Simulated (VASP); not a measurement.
# PbI2 (P-3m1) in VASP: notebook, part 2 of 2

VASP 6.6.1.

**3. Single point, PBE**

INCAR

```
SYSTEM = PbI2
PREC     = Accurate       ! precision mode
ENCUT    = 500            ! plane-wave cutoff, eV
EDIFF    = 1E-6           ! SCF threshold, eV
ISMEAR   = 0              ! smearing method
SIGMA    = 0.01           ! smearing width, eV
LREAL    = .FALSE.        ! projectors in reciprocal space
LASPH    = .TRUE.         ! aspherical terms in the spheres
NELM     = 120            ! most SCF steps
ALGO     = Normal         ! electronic algorithm
ISIF     = 2              ! what is computed and relaxed
LWAVE    = .FALSE.        ! write WAVECAR
LCHARG   = .FALSE.        ! write CHGCAR
GGA      = PE             ! functional
NBANDS   = 21             ! bands
GGA_COMPAT= .FALSE.
```

KPOINTS

```
Automatic mesh
0
G
  6 6 2
  0 0 0
```

POSCAR

```
PbI2
1.0
    4.5657260700      0.0000000000      0.0000000000
   -2.2828630350      3.9540347633      0.0000000000
    0.0000000000      0.0000000000      7.0410821704
Pb I
1 2
Direct
    0.0000000000      0.0000000000      0.0000000000
    0.3333333333      0.6666666667      0.2667794085
    0.6666666667      0.3333333333      0.7332205915
```

Potentials or basis: VASP PAW PBE potentials, release 64 (Pb_d, I).

Launch:

```
$ cat potpaw_PBE.64/Pb_d/POTCAR potpaw_PBE.64/I/POTCAR > POTCAR
$ mpirun -np 1 vasp_std > vasp.out
```

OUTCAR:

```text
SYSTEM = PbI2
   PREC = Accurate
   ENCUT = 500
   EDIFF = 1E-6
   ISMEAR = 0
   LREAL = .FALSE.
   LASPH = .TRUE.
   NELM = 120
   ISIF = 2
   GGA = PE

 ion  position               nearest neighbor table
   1  0.000  0.000  0.000-   2 3.24   3 3.24   2 3.24   3 3.24   3 3.24   2 3.24
   2  0.333  0.667  0.267-   1 3.24   1 3.24   1 3.24
   3  0.667  0.333  0.733-   1 3.24   1 3.24   1 3.24

  LATTYP: Found a hexagonal cell.
 ALAT       =     4.5657260700
 C/A-ratio  =     1.5421604499

  Lattice vectors:

 A1 = (   4.5657260700,   0.0000000000,   0.0000000000)
 A2 = (  -2.2828630350,   3.9540347633,   0.0000000000)
 A3 = (   0.0000000000,   0.0000000000,   7.0410821704)

Analysis of symmetry for initial positions (statically):
=====================================================================
 Subroutine PRICEL returns:
 Original cell was already a primitive cell.

 Routine SETGRP: Setting up the symmetry group for a
 hexagonal supercell.

 Subroutine GETGRP returns: Found 12 space group operations
 (whereof 12 operations were pure point group operations)
 out of a pool of 24 trial point group operations.

The static configuration has the point symmetry D_3d.

Analysis of symmetry for dynamics (positions and initial velocities):
=====================================================================
 Subroutine PRICEL returns:
 Original cell was already a primitive cell.

 Routine SETGRP: Setting up the symmetry group for a
 hexagonal supercell.

 Subroutine GETGRP returns: Found 12 space group operations
 (whereof 12 operations were pure point group operations)
 out of a pool of 24 trial point group operations.

The dynamic configuration has the point symmetry D_3d.

 Subroutine INISYM returns: Found 12 space group operations
 (whereof 12 operations are pure point group operations),
 and found     1 'primitive' translations

----------------------------------------------------------------------------------------

                                     Primitive cell

  volume of cell :     127.1129

  direct lattice vectors                    reciprocal lattice vectors
     4.565726070  0.000000000  0.000000000     0.219023214  0.126453112  0.000000000
    -2.282863035  3.954034763  0.000000000     0.000000000  0.252906224  0.000000000
     0.000000000  0.000000000  7.041082170     0.000000000  0.000000000  0.142023623

  length of vectors
     4.565726070  4.565726070  7.041082170     0.252906224  0.252906224  0.142023623

  position of ions in fractional coordinates (direct lattice)
     0.000000000  0.000000000  0.000000000
     0.333333333  0.666666667  0.266779408
     0.666666667  0.333333333  0.733220592

  ion indices of the primitive-cell ions
   primitive index   ion index
                 1           1
                 2           2
                 3           3

----------------------------------------------------------------------------------------

 KPOINTS: Automatic mesh

Automatic generation of k-mesh.
 Grid dimensions read from file:
 generate k-points for:    6    6    2

 Generating k-lattice:

  Cartesian coordinates                     Fractional coordinates (reciprocal lattice)
     0.036503869  0.021075519  0.000000000     0.166666667  0.000000000  0.000000000
     0.000000000  0.042151037  0.000000000     0.000000000  0.166666667  0.000000000
     0.000000000  0.000000000  0.071011812     0.000000000  0.000000000  0.500000000

  Length of vectors
     0.042151037  0.042151037  0.071011812

  Shift w.r.t. Gamma in fractional coordinates (k-lattice)
     0.000000000  0.000000000  0.000000000

 Subroutine IBZKPT returns following result:
 ===========================================

 Found     14 irreducible k-points:

 Following reciprocal coordinates:
            Coordinates               Weight
  0.000000  0.000000  0.000000      1.000000
  0.166667 -0.000000  0.000000      6.000000
  0.333333 -0.000000  0.000000      6.000000
  0.500000  0.000000  0.000000      3.000000
  0.166667  0.166667  0.000000      6.000000
  0.333333  0.166667  0.000000     12.000000
  0.333333  0.333333  0.000000      2.000000
  0.000000  0.000000  0.500000      1.000000
  0.166667 -0.000000  0.500000      6.000000
  0.333333 -0.000000  0.500000      6.000000
  0.500000  0.000000  0.500000      3.000000
  0.166667  0.166667  0.500000      6.000000
  0.333333  0.166667  0.500000     12.000000
  0.333333  0.333333  0.500000      2.000000
   k-points           NKPTS =     14   k-points in BZ     NKDIM =     14   number of bands    NBANDS=     21
   number of dos      NEDOS =    301   number of ions     NIONS =      3
   total plane-waves  NPLWV =  69984
   dimension x,y,z NGX =    36 NGY =   36 NGZ =   54
   dimension x,y,z NGXF=    72 NGYF=   72 NGZF=  108
   ions per type =               1   2
   NGX,Y,Z   is equivalent  to a cutoff of  13.11, 13.11, 12.75 a.u.
   NGXF,Y,Z  is equivalent  to a cutoff of  26.22, 26.22, 25.50 a.u.
 SYSTEM =  PbI2
   PREC   = accura    normal or accurate (medium, high low for compatibility)
   ISTART =      0    job   : 0-new  1-cont  2-samecut
   ICHARG =      2    charge: 1-file 2-atom 10-const
   ISPIN  =      1    spin polarized calculation?
   LNONCOLLINEAR =      F non collinear calculations
   LSORBIT =      F    spin-orbit coupling
   LASPH  =      T    aspherical Exc in radial PAW
   ENCUT  =  500.0 eV  36.75 Ry    6.06 a.u.   8.32  8.32 12.84*2*pi/ulx,y,z
   NELM   =    120;   NELMIN=  2; NELMDL= -5     # of ELM steps
   EDIFF  = 0.1E-05   stopping-criterion for ELM
   LREAL  =      F    real-space projection
   EDIFFG = 0.1E-04   stopping-criterion for IOM
   NSW    =      0    number of steps for IOM
   IBRION =     -1    ionic relax: 0-MD 1-quasi-New 2-CG
   NFREE  =      0    steps in history (QN), initial steepest desc. (CG)
   ISIF   =      2    stress and relaxation
   ISYM   =      2    0-nonsym 1-usesym 2-fastsym
   POTIM  = 0.5000    time-step for ionic-motion
   TEBEG  =    0.0;   TEEND  =   0.0 temperature during run
   PSTRESS=    0.0 pullay stress
   NELECT =      28.0000    total number of electrons
   NUPDOWN=      -1.0000    fix difference up-down
   EMIN   =  10.00;   EMAX   =-10.00  energy-range for DOS
   EFERMI =   0.00;   METHOD = LEGACY
   ISMEAR =     0;   SIGMA  =   0.01  broadening in eV -4-tet -1-fermi 0-gaus
   EFERMI_NEDOS =   21; number of points for ismear=-14 and -15
   IALGO  =     38    algorithm
   IMIX   =      4    mixing-type and parameters
     AMIX     =   0.40;   BMIX     =  1.00
     AMIX_MAG =   1.60;   BMIX_MAG =  1.00
  volume/ion in A,a.u.               =      42.37       285.93
  Fermi-wavevector in a.u.,A,eV,Ry     =   0.988699  1.868371 13.300055  0.977526
  Thomas-Fermi vector in A             =   2.120245
   LORBIT       =      0    0 simple, 1 ext, 2 COOP (PROOUT), +10 PAW based schemes
   GGA     = PE    functional components
   LHFCALC =     F    Hartree Fock is set to
   AEXX    =    0.0000 exact exchange contribution
   IVDW    =     0    specifies the selected vdW correction
   LEPSILON=     F    determine dielectric tensor
   LRPA    =     F    only Hartree local field effects (RPA)
 non-spin polarized calculation
 Gauss-broadening in eV      SIGMA  =   0.01
  energy-cutoff  :      500.00
  volume of cell :      127.11
 maximum number of plane-waves:      3242
 NGX is ok and might be reduce to    36

 number of electron      27.9999999 magnetization

 Free energy of the ion-electron system (eV)
  ---------------------------------------------------
  ext. energy  EPLUGINS =         0.00000000
  ---------------------------------------------------
  free energy    TOTEN  =        -8.56907568 eV

  energy without entropy =       -8.56907568  energy(sigma->0) =       -8.56907568

 E-fermi :   2.6045     XC(G=0):  -8.0750

 val. band max:        2.5577825150   @ k =   0.0000   0.0000   0.5000
 cond. band min:       4.7851260010   @ k =   0.0000   0.0000   0.5000
 fundamental gap:      2.2273434860
 Fermi energy:         2.6044789320

 k-point     1 :       0.0000    0.0000    0.0000
  band No.  band energies     occupation
      1     -13.5868      2.00000
      2     -13.5868      2.00000
      3     -13.5736      2.00000
      4     -13.5667      2.00000
      5     -13.5667      2.00000
      6      -9.5948      2.00000
[... 310 lines left out ...]
      5     -13.5608      2.00000
      6      -8.8034      2.00000
[... 13 lines left out ...]
     20      10.2751      0.00000
     21      10.6974      0.00000

------------------------ aborting loop because EDIFF is reached ----------------------------------------

  FORCE on cell =-STRESS in cart. coord.  units (eV):
  Direction    XX          YY          ZZ          XY          YZ          ZX
  --------------------------------------------------------------------------------------
  -------------------------------------------------------------------------------------
  Total        1.0018396      1.0018396      0.9742011      0.0000000     -0.0000000     -0.0000000
  in kB       12.6275486     12.6275486     12.2791827      0.0000000     -0.0000000     -0.0000000
  external PRESSURE =      12.5114267 kB  Pullay stress =       0.0000000 kB

 VOLUME and BASIS-vectors are now :
 -----------------------------------------------------------------------------
  energy-cutoff  :      500.00
  volume of cell :      127.11
      direct lattice vectors                 reciprocal lattice vectors
     4.565726070  0.000000000  0.000000000     0.219023214  0.126453112  0.000000000
    -2.282863035  3.954034763  0.000000000     0.000000000  0.252906224  0.000000000
     0.000000000  0.000000000  7.041082170     0.000000000  0.000000000  0.142023623

 POSITION                                       TOTAL-FORCE (eV/Angst)
 -----------------------------------------------------------------------------------
      0.00000      0.00000      0.00000         0.000000      0.000000      0.000000
     -0.00000      2.63602      1.87842        -0.000000      0.000000      0.044408
      2.28286      1.31801      5.16267         0.000000     -0.000000     -0.044408
 -----------------------------------------------------------------------------------
    total drift:                               -0.000000     -0.000000     -0.000000

  FREE ENERGIE OF THE ION-ELECTRON SYSTEM (eV)
  ---------------------------------------------------
  free  energy   TOTEN  =        -8.5690756774 eV

  energy  without entropy=       -8.5690756774  energy(sigma->0) =       -8.56907568
```

Wall time 62 s (1 thread of Oxide Virtual Turin-like, shared host); peak memory 0.21 GiB.

What came out:

| Quantity | Value |
| --- | --- |
| Free energy | -8.5691 eV |
| Pressure | 1.3 GPa |
| Largest force | 0.044 eV/Å |
| Band gap on the k mesh | 2.23 eV |

Forces in eV/Å, atoms in the order of the input:
```
Pb   0.000  0.000  0.000
I    0.000  0.000  0.044
I    0.000  0.000 -0.044
```

Levels at points of the mesh, in eV from the valence-band top:
```csv
k point,band 10,band 11,band 12,band 13,band 14,band 15,band 16,band 17,band 18,band 19
"(0.00, 0.00, 0.00)",-0.98,-0.98,-0.90,-0.90,-0.73,2.49,3.34,3.34,6.38,7.40
"(0.50, 0.00, 0.00)",-2.37,-2.02,-1.57,-0.76,-0.39,2.84,3.64,4.61,5.08,8.04
"(0.00, 0.00, 0.50)",-1.11,-1.11,-0.72,-0.72,0.00,2.23,3.16,3.16,6.37,7.34
"(0.50, 0.00, 0.50)",-1.81,-1.72,-1.34,-1.12,-0.69,3.18,3.69,4.07,5.78,7.52
```

Caveat: the k points lie up to 0.45 Å⁻¹ apart; spin-orbit coupling is left out, which moves the levels of the heavy elements; this functional lacks dispersion, which binds layers or chains, so the pressure and a relaxed spacing across them are unreliable. A k mesh can miss the band edges.
